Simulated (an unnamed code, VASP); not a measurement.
# CoSi in VASP and in the unnamed code

```
CELL_PARAMETERS angstrom
4.38122 0.00000 0.00000
0.00000 4.38122 0.00000
0.00000 0.00000 4.38122
ATOMIC_POSITIONS crystal
Co 0.14610 0.14610 0.14610
Co 0.35390 0.85390 0.64610
Co 0.64610 0.35390 0.85390
Co 0.85390 0.64610 0.35390
Si 0.84363 0.84363 0.84363
Si 0.65637 0.15637 0.34363
Si 0.34363 0.65637 0.15637
Si 0.15637 0.34363 0.65637
```

Alike in both runs: functional PBE; dispersion D3(BJ); k mesh 8 × 8 × 8; occupations gaussian, width 0.1 eV; no spin polarisation.

The unnamed code relaxed the structure, and its values are those at the end. VASP's run is a single point on that final structure, the one shown.

```csv
,VASP,unnamed code
version,VASP 6.6.1,unnamed code
potentials or method,"VASP PAW PBE potentials, release 64 (Co, Si)","scalar-relativistic, plane waves, PAW"
plane-wave cutoff (eV),520,420
valence electrons in the cell,52,84
```

```csv
,VASP,unnamed code,unnamed code less VASP
gap on the k mesh at the Fermi level (eV),none,none,-
pressure (GPa),-0.1,0.0,+0.10
```

A gap of «none» marks a metal or a gap that the smearing closes. VASP's potentials hold 52 valence electrons a cell and the unnamed code's 84, so a difference there can come from the potentials and not from the codes.

How long it took:

|  | VASP | unnamed code |
| --- | --- | --- |
| wall time | not given | 72 s |
| run on | 1 core | 2 threads |
| processor | Intel Xeon Platinum 8559C (Emerald Rapids) | Arm Neoverse V1 |
| launch command | `mpirun -np 1 vasp_std > vasp.out` | `dft run input.yaml --threads 2 --pin off --max-ram 5120MiB --backend cpu --events-out ev --progress --plain --runs-dir out` |

Each run was timed once on a shared host, so it is rough. The unnamed code's time covers its whole relaxation, of 6 steps. The unnamed code was a development build.
